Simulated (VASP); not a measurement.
**K2BrF: single point with PBE**

The system is K2BrF.

```
F Br K
1.0
     2.08908    1.20613    6.96829
    -2.08908    1.20613    6.96829
     0.00000   -2.41226    6.96829
F Br K
1 1 2
Direct
  0.00000 0.00000 0.00000
  0.50000 0.50000 0.50000
  0.26714 0.26714 0.26714
  0.73286 0.73286 0.73286
```

```yaml
Program: VASP 6.6.1
Task: single point
Functional: PBE
Potentials_or_basis: VASP PAW PBE potentials, release 64 (F, Br, K_sv)
Cutoff: 520 eV
k_mesh: 8 × 8 × 8
Occupations: fermi-dirac, width 0.02 eV
Spin: no spin polarisation
```

```yaml
Pressure: 1.1 GPa
Largest_force: 0.072 eV/Å
Band_gap_on_the_k_mesh: 4.13 eV
```

Forces on the atoms (eV/Å):
```
F    0.000  0.000  0.000
Br   0.000  0.000  0.000
K    0.000  0.000 -0.072
K    0.000  0.000  0.072
```

Stress tensor (GPa, compression positive):
```
1.09 0.00 0.00
0.00 1.09 0.00
0.00 0.00 1.20
```

Levels at points of the mesh, in eV from the valence-band top:
| k point | band 12 | band 13 | band 14 | band 15 | band 16 | band 17 | band 18 | band 19 | band 20 | band 21 |
| --- | --- | --- | --- | --- | --- | --- | --- | --- | --- | --- |
| (0.00, 0.00, 0.00) | -1.93 | -1.93 | -0.89 | 0.00 | 0.00 | 4.13 | 6.89 | 7.32 | 7.96 | 7.96 |
| (0.50, 0.00, 0.00) | -1.90 | -1.80 | -1.38 | -0.87 | -0.32 | 6.28 | 6.85 | 6.93 | 8.04 | 8.81 |
| (0.50, 0.50, 0.00) | -1.90 | -1.82 | -1.28 | -0.83 | -0.32 | 5.88 | 7.06 | 7.27 | 7.70 | 9.32 |
| (0.50, 0.50, 0.50) | -1.92 | -1.92 | -1.23 | -0.02 | -0.02 | 5.55 | 5.78 | 6.53 | 8.58 | 8.58 |

It took 6.2 min on 1 thread of Oxide Virtual Turin-like Processor, with other jobs on the host, peak memory 0.49 GiB.

A k mesh can miss the band edges.
